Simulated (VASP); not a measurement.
# MoWSeS3 (an interface model) in VASP: single point with HSE06

Aim: the single point of MoWSeS3 (an interface model) with HSE06.

Everything below comes from runs of VASP 6.6.1. Logs are shortened: lines on timing, memory, paths and dates and some standing lists are left out, and cuts for length are marked.

## Step 1: The cell of the first run

The cell holds layers of an interface, 6 atoms: a = 3.203 Å, b = 3.203 Å, c = 24.520 Å, α = 90.00°, β = 90.00°, γ = 120.00°.

## Step 2: Single point, HSE06

POSCAR

```
MoWSeS3
1.0
    3.2027506623      0.0000000000      0.0000000000
   -1.6013753312      2.7736634355      0.0000000000
    0.0000000000      0.0000000000     24.5200000000
S Mo W Se
3 1 1 1
Direct
    0.6666666667      0.3333333333      0.3077195275
    0.6666666667      0.3333333333      0.4338640756
    0.3333333333      0.6666666667      0.5615011533
    0.3333333333      0.6666666667      0.3707714013
    0.6666666667      0.3333333333      0.6243596585
    0.3333333333      0.6666666667      0.6940354073
```

INCAR.step1

```
SYSTEM = MoWSeS3
PREC = Accurate ; ENCUT = 400
EDIFF = 1E-5 ; ISMEAR = 0
SIGMA = 0.04 ; LREAL = .False.
LASPH = .True. ; NELM = 120
ALGO = Normal ; ISIF = 2
LWAVE = .True. ; LCHARG = .False.
LDIPOL = .True. ; IDIPOL = 3
DIPOL = 0.5 0.5 0.499 ; GGA = PE
NBANDS = 35 ; GGA_COMPAT = .False.
NELMDL = -8
```

INCAR.step2

```
SYSTEM = MoWSeS3
PREC = Accurate ; ENCUT = 400
EDIFF = 1E-6 ; ISMEAR = 0
SIGMA = 0.04 ; LREAL = .False.
LASPH = .True. ; NELM = 120
ALGO = Normal ; ISIF = 2
LWAVE = .False. ; LCHARG = .False.
LDIPOL = .True. ; IDIPOL = 3
DIPOL = 0.5 0.5 0.499 ; GGA = PE
LHFCALC = .True. ; HFSCREEN = 0.2079
PRECFOCK = Normal ; ISTART = 1
NBANDS = 35 ; GGA_COMPAT = .False.
```

KPOINTS

```
regular mesh
0
Gamma
  6 6 1
  0 0 0
```

Potentials or basis: VASP PAW PBE potentials, release 64 (S, Mo_sv, W_sv, Se).

Started as:

```sh
> cat potpaw_PBE.64/S/POTCAR potpaw_PBE.64/Mo_sv/POTCAR potpaw_PBE.64/W_sv/POTCAR potpaw_PBE.64/Se/POTCAR > POTCAR
> cp INCAR.step1 INCAR
> mpirun -np 1 vasp_std > vasp.out
> cp INCAR.step2 INCAR
> mpirun -np 1 vasp_std > vasp.out
```

OUTCAR:

```text
SYSTEM = MoWSeS3
   PREC = Accurate
   ENCUT = 400
   EDIFF = 1E-6
   ISMEAR = 0
   LREAL = .False.
   LASPH = .True.
   NELM = 120
   ISIF = 2
   GGA = PE
   LHFCALC = .True.
   HFSCREEN = 0.2079
   PRECFOCK = Normal
   ISTART = 1

 ion  position               nearest neighbor table
   1  0.667  0.333  0.308-   4 2.41   4 2.41   4 2.41
   2  0.667  0.333  0.434-   4 2.41   4 2.41   4 2.41
   3  0.333  0.667  0.562-   5 2.41   5 2.41   5 2.41
   4  0.333  0.667  0.371-   1 2.41   1 2.41   1 2.41   2 2.41   2 2.41   2 2.41
   5  0.667  0.333  0.624-   3 2.41   3 2.41   3 2.41   6 2.52   6 2.52   6 2.52
   6  0.333  0.667  0.694-   5 2.52   5 2.52   5 2.52

  LATTYP: Found a hexagonal cell.
 ALAT       =     3.2027506623
 C/A-ratio  =     7.6559191100

  Lattice vectors:

 A1 = (   3.2027506623,   0.0000000000,   0.0000000000)
 A2 = (  -1.6013753312,   2.7736634355,   0.0000000000)
 A3 = (   0.0000000000,   0.0000000000,  24.5200000000)

Analysis of symmetry for initial positions (statically):
=====================================================================
 Subroutine PRICEL returns:
 Original cell was already a primitive cell.

 Routine SETGRP: Setting up the symmetry group for a
 hexagonal supercell.

 Subroutine GETGRP returns: Found  6 space group operations
 (whereof  6 operations were pure point group operations)
 out of a pool of 24 trial point group operations.

The static configuration has the point symmetry C_3v.

Analysis of symmetry for dynamics (positions and initial velocities):
=====================================================================
 Subroutine PRICEL returns:
 Original cell was already a primitive cell.

 Routine SETGRP: Setting up the symmetry group for a
 hexagonal supercell.

 Subroutine GETGRP returns: Found  6 space group operations
 (whereof  6 operations were pure point group operations)
 out of a pool of 24 trial point group operations.

The dynamic configuration has the point symmetry C_3v.

 Subroutine INISYM returns: Found  6 space group operations
 (whereof  6 operations are pure point group operations),
 and found     1 'primitive' translations

----------------------------------------------------------------------------------------

                                     Primitive cell

  volume of cell :     217.8198

  direct lattice vectors                    reciprocal lattice vectors
     3.202750662  0.000000000  0.000000000     0.312231611  0.180267005  0.000000000
    -1.601375331  2.773663436  0.000000000     0.000000000  0.360534010  0.000000000
     0.000000000  0.000000000 24.520000000     0.000000000  0.000000000  0.040783034

  length of vectors
     3.202750662  3.202750662 24.520000000     0.360534010  0.360534010  0.040783034

  position of ions in fractional coordinates (direct lattice)
     0.666666667  0.333333333  0.307719527
     0.666666667  0.333333333  0.433864076
     0.333333333  0.666666667  0.561501153
     0.333333333  0.666666667  0.370771401
     0.666666667  0.333333333  0.624359658
     0.333333333  0.666666667  0.694035407

  ion indices of the primitive-cell ions
   primitive index   ion index
                 1           1
                 2           2
                 3           3
                 4           4
                 5           5
                 6           6

----------------------------------------------------------------------------------------

 KPOINTS: regular mesh

Automatic generation of k-mesh.
 Grid dimensions read from file:
 generate k-points for:    6    6    1

 Generating k-lattice:

  Cartesian coordinates                     Fractional coordinates (reciprocal lattice)
     0.052038602  0.030044501  0.000000000     0.166666667 -0.000000000  0.000000000
     0.000000000  0.060089002  0.000000000     0.000000000  0.166666667  0.000000000
     0.000000000  0.000000000  0.040783034     0.000000000  0.000000000  1.000000000

  Length of vectors
     0.060089002  0.060089002  0.040783034

  Shift w.r.t. Gamma in fractional coordinates (k-lattice)
     0.000000000  0.000000000  0.000000000

 Subroutine IBZKPT returns following result:
 ===========================================

 Found      7 irreducible k-points:

 Following reciprocal coordinates:
            Coordinates               Weight
  0.000000  0.000000  0.000000      1.000000
  0.166667  0.000000  0.000000      6.000000
  0.333333 -0.000000  0.000000      6.000000
  0.500000  0.000000  0.000000      3.000000
  0.166667  0.166667  0.000000      6.000000
  0.333333  0.166667  0.000000     12.000000
  0.333333  0.333333  0.000000      2.000000
   k-points           NKPTS =      7   k-points in BZ     NKDIM =     36   number of bands    NBANDS=     35
   number of dos      NEDOS =    301   number of ions     NIONS =      6
   total plane-waves  NPLWV =  92160
   dimension x,y,z NGX =    24 NGY =   24 NGZ =  160
   dimension x,y,z NGXF=    48 NGYF=   48 NGZF=  320
   ions per type =               3   1   1   1
   NGX,Y,Z   is equivalent  to a cutoff of  12.46, 12.46, 10.85 a.u.
   NGXF,Y,Z  is equivalent  to a cutoff of  24.92, 24.92, 21.70 a.u.
 SYSTEM =  MoWSeS3
   PREC   = accura    normal or accurate (medium, high low for compatibility)
   ISTART =      1    job   : 0-new  1-cont  2-samecut
   ICHARG =      0    charge: 1-file 2-atom 10-const
   ISPIN  =      1    spin polarized calculation?
   LNONCOLLINEAR =      F non collinear calculations
   LSORBIT =      F    spin-orbit coupling
   LASPH  =      T    aspherical Exc in radial PAW
   ENCUT  =  400.0 eV  29.40 Ry    5.42 a.u.   5.22  5.22 39.99*2*pi/ulx,y,z
   NELM   =    120;   NELMIN=  2; NELMDL=  0     # of ELM steps
   EDIFF  = 0.1E-05   stopping-criterion for ELM
   LREAL  =      F    real-space projection
   EDIFFG = 0.1E-04   stopping-criterion for IOM
   NSW    =      0    number of steps for IOM
   IBRION =     -1    ionic relax: 0-MD 1-quasi-New 2-CG
   NFREE  =      0    steps in history (QN), initial steepest desc. (CG)
   ISIF   =      2    stress and relaxation
   ISYM   =      3    0-nonsym 1-usesym 2-fastsym
   POTIM  = 0.5000    time-step for ionic-motion
   TEBEG  =    0.0;   TEEND  =   0.0 temperature during run
   PSTRESS=    0.0 pullay stress
   NELECT =      52.0000    total number of electrons
   NUPDOWN=      -1.0000    fix difference up-down
   EMIN   =  10.00;   EMAX   =-10.00  energy-range for DOS
   EFERMI =   0.00;   METHOD = LEGACY
   ISMEAR =     0;   SIGMA  =   0.04  broadening in eV -4-tet -1-fermi 0-gaus
   EFERMI_NEDOS =   21; number of points for ismear=-14 and -15
   IALGO  =     38    algorithm
   IMIX   =      1    mixing-type and parameters
     AMIX     =   0.40;   BMIX     =  1.00
     AMIX_MAG =   1.60;   BMIX_MAG =  1.00
  volume/ion in A,a.u.               =      36.30       244.99
  Fermi-wavevector in a.u.,A,eV,Ry     =   1.015571  1.919150 14.032829  1.031384
  Thomas-Fermi vector in A             =   2.148864
   LORBIT       =      0    0 simple, 1 ext, 2 COOP (PROOUT), +10 PAW based schemes
   GGA     = PE    functional components
   LHFCALC =     T    Hartree Fock is set to
   PRECFOCK=normal    Normal, Fast or Accurate (Low or Medium for compatibility)
   ENCUT4O =  -1.0   cutoff for four orbital integrals eV
   NKREDX  =     1    reduce k-point grid by
   NKREDY  =     1    reduce k-point grid by
   NKREDZ  =     1    reduce k-point grid by
   AEXX    =    0.2500 exact exchange contribution
   HFSCREEN=    0.2079 screening length (either q_TF or 0.3 A-1)
   HFSCREENC=   0.2079 screening length for correlation (either q_TF or 0.3 A-1)
   ENCUTFOCK=  -1.0 apply spherical cutoff to Coloumb kernel
   IVDW    =     0    specifies the selected vdW correction
   LEPSILON=     F    determine dielectric tensor
   LRPA    =     F    only Hartree local field effects (RPA)
 non-spin polarized calculation
 Gauss-broadening in eV      SIGMA  =   0.04
  energy-cutoff  :      400.00
  volume of cell :      217.82
 maximum number of plane-waves:      4004
 NGX is ok and might be reduce to    24
  NGX = 16; NGY = 16; NGZ =126

 number of electron      51.9999999 magnetization

 dipolmoment           0.000000      0.000000     -0.036572 electrons x Angstroem

 Free energy of the ion-electron system (eV)
  ---------------------------------------------------
  ext. energy  EPLUGINS =         0.00000000
  ---------------------------------------------------
  free energy    TOTEN  =       -53.03728822 eV

  energy without entropy =      -53.03728822  energy(sigma->0) =      -53.03728822

 E-fermi :   0.9392     XC(G=0):  -4.8879

 val. band max:        0.6678680562   @ k =   0.0000   0.0000   0.0000
 cond. band min:       2.1413559137   @ k =   0.3333   0.3333   0.0000
 fundamental gap:      1.4734878575
 Fermi energy:         0.9392242916

 k-point     1 :       0.0000    0.0000    0.0000
  band No.  band energies     occupation
      1     -77.6351      2.00000
      2     -64.7862      2.00000
      3     -40.4485      2.00000
      4     -40.2314      2.00000
      5     -40.2314      2.00000
      6     -37.4975      2.00000
[... 27 lines left out ...]
     34       4.3254      0.00000
     35       5.4272      0.00000

 k-point     2 :       0.1667    0.0000    0.0000
  band No.  band energies     occupation
      1     -77.6300      2.00000
      2     -64.7758      2.00000
      3     -40.4306      2.00000
      4     -40.3308      2.00000
      5     -40.2546      2.00000
      6     -37.4766      2.00000
[... 27 lines left out ...]
     34       4.8453      0.00000
     35       6.0710      0.00000
[... 150 lines left out ...]
     34       5.9778      0.00000
     35       7.3349      0.00000

 k-point     7 :       0.3333    0.3333    0.0000
  band No.  band energies     occupation
      1     -77.6123      2.00000
      2     -64.7390      2.00000
      3     -40.5121      2.00000
      4     -40.4923      2.00000
      5     -40.3670      2.00000
      6     -37.5945      2.00000
[... 27 lines left out ...]
     34       6.7524      0.00000
     35       7.5326      0.00000

------------------------ aborting loop because EDIFF is reached ----------------------------------------

 vacuum level on the upper side and lower side of the slab       (xc-potential included)        -0.364         0.362

  FORCE on cell =-STRESS in cart. coord.  units (eV):
  Direction    XX          YY          ZZ          XY          YZ          ZX
  --------------------------------------------------------------------------------------
  -------------------------------------------------------------------------------------
  Total       -1.7426758     -1.7426758     -1.4639117      0.0000000      0.0000000      0.0000000
  in kB      -12.8182822    -12.8182822    -10.7678278      0.0000000      0.0000000      0.0000000
  external PRESSURE =     -12.1347974 kB  Pullay stress =       0.0000000 kB

 VOLUME and BASIS-vectors are now :
 -----------------------------------------------------------------------------
  energy-cutoff  :      400.00
  volume of cell :      217.82
      direct lattice vectors                 reciprocal lattice vectors
     3.202750662  0.000000000  0.000000000     0.312231611  0.180267005  0.000000000
    -1.601375331  2.773663436  0.000000000     0.000000000  0.360534010  0.000000000
     0.000000000  0.000000000 24.520000000     0.000000000  0.000000000  0.040783034

 POSITION                                       TOTAL-FORCE (eV/Angst)
 -----------------------------------------------------------------------------------
      1.60138      0.92455      7.54528         0.000000      0.000000      0.329598
      1.60138      0.92455     10.63835        -0.000000     -0.000000     -0.427847
     -0.00000      1.84911     13.76801        -0.000000      0.000000      0.325853
     -0.00000      1.84911      9.09131        -0.000000     -0.000000     -0.014365
      1.60138      0.92455     15.30930         0.000000     -0.000000     -0.014030
     -0.00000      1.84911     17.01775         0.000000     -0.000000     -0.199209
 -----------------------------------------------------------------------------------
    total drift:                                0.000000      0.000000      0.001488

  FREE ENERGIE OF THE ION-ELECTRON SYSTEM (eV)
  ---------------------------------------------------
  free  energy   TOTEN  =       -53.0372882229 eV

  energy  without entropy=      -53.0372882229  energy(sigma->0) =      -53.03728822

 vacuum level on the upper side and lower side of the slab         5.749         6.494
```

It took 1.9 h on 1 thread of Intel Xeon 8259CL, shared host; peak memory 0.47 GiB.

What came out:

| Item | Value |
| --- | --- |
| Free energy | -53.0373 eV |
| Largest force | 0.428 eV/Å |
| Band gap on the k mesh | 1.47 eV (least direct gap 1.79 eV) |

Forces in eV/Å, atoms in the order of the input:
```
S    0.000  0.000  0.330
S    0.000  0.000 -0.428
S    0.000  0.000  0.326
Mo   0.000  0.000 -0.014
W    0.000  0.000 -0.014
Se   0.000  0.000 -0.199
```

Levels at points of the mesh, in eV from the valence-band top:
```
           k point  band 23  band 24  band 25  band 26  band 27  band 28  band 29  band 30
(0.00, 0.00, 0.00)    -1.72    -1.72    -0.75     0.00     2.90     2.90     3.17     3.17
(0.50, 0.00, 0.00)    -1.84    -1.51    -1.48    -1.32     2.26     2.83     3.16     3.45
```

Caveat: the PAW data sets were made with another functional, which shifts forces and pressure a little; spin-orbit coupling is left out, which moves the levels of the heavy elements.
